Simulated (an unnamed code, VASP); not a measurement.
KI in VASP and in the unnamed code

File INCAR:

```
ALGO = Normal ; EDIFF = 1E-8
ENCUT = 400 ; GGA = CA
GGA_COMPAT = False ; ISIF = 2
ISMEAR = -1 ; LASPH = True
LCHARG = False ; LEFG = True
LREAL = False ; LWAVE = False
NBANDS = 15 ; NELM = 120
PREC = Accurate ; SIGMA = 0.01
```

Contents of KPOINTS:

```
k-points
0
Gamma
  8 8 8
```

The input POSCAR:

```
KI
1.0
    0.0000000000      3.5709309767      3.5709309767
    3.5709309767      0.0000000000      3.5709309767
    3.5709309767      3.5709309767      0.0000000000
K I
1 1
Direct
    0.0000000000      0.0000000000      0.0000000000
    0.5000000000      0.5000000000      0.5000000000
```

Input for the unnamed code:

```yaml
crystal:
  lattice:
    - [0.0, 3.5709309767, 3.5709309767]
    - [3.5709309767, 0.0, 3.5709309767]
    - [3.5709309767, 3.5709309767, 0.0]
  atoms:
    - { symbol: K, position: [0.0, 0.0, 0.0] }
    - { symbol: I, position: [0.5, 0.5, 0.5] }
kpoints:
  mp_grid: { grid: [8, 8, 8] }
scf:
  occupations: { method: fermi_dirac, width: 0.01 }
hamiltonian:
  xc: lda
  pseudopotentials: { kind: paw }
output:
  forces: true
  stress: true
  eigenvalues: true
  efg: { contact_densities: true }
  write_density: true
  write_potential: true
  elf: true
  volumetric_format: npy
```

Alike in both runs: task electric field gradients; functional LDA; k mesh 8 × 8 × 8; occupations fermi-dirac, width 0.01 eV; no spin polarisation.

```csv
,VASP,unnamed code
version,VASP 6.6.1,unnamed code
potentials or method,"VASP PAW LDA potentials, release 64 (K_sv, I)","PAW with the unnamed code's default frozen-core files, scalar-relativistic"
plane-wave cutoff (eV),400,420
valence electrons in the cell,16,26
```

```csv
,VASP,unnamed code,unnamed code less VASP
gap on the k mesh at the Fermi level (eV),3.54,3.54,-0.009
pressure (GPa),-1.5,-1.6,-0.03
```

LDA's correlation is that of Perdew and Zunger in VASP and of Perdew and Wang (1992) in the unnamed code. VASP's potentials hold 16 valence electrons a cell and the unnamed code's 26, so a difference there can come from the potentials and not from the codes.

Neither program's run includes spin-orbit coupling.

Cost of the runs:

|  | VASP | unnamed code |
| --- | --- | --- |
| wall time | not given | 7.3 s |
| run on | 1 core | 1 thread |
| processor | AMD EPYC 7R43 (Zen 3) | Arm Neoverse V2 |
| launch command | `mpirun -np 1 vasp_std > vasp.out` | `dft run input.yaml --threads 1 --pin off --max-ram 2048MiB --backend cpu --events-out ev --progress --plain --runs-dir out` |

Each time is that of a single run on a host shared with other jobs, which can slow it. A time includes anything else that the run computed. The unnamed code was a development build. These times show the scale of the cost.
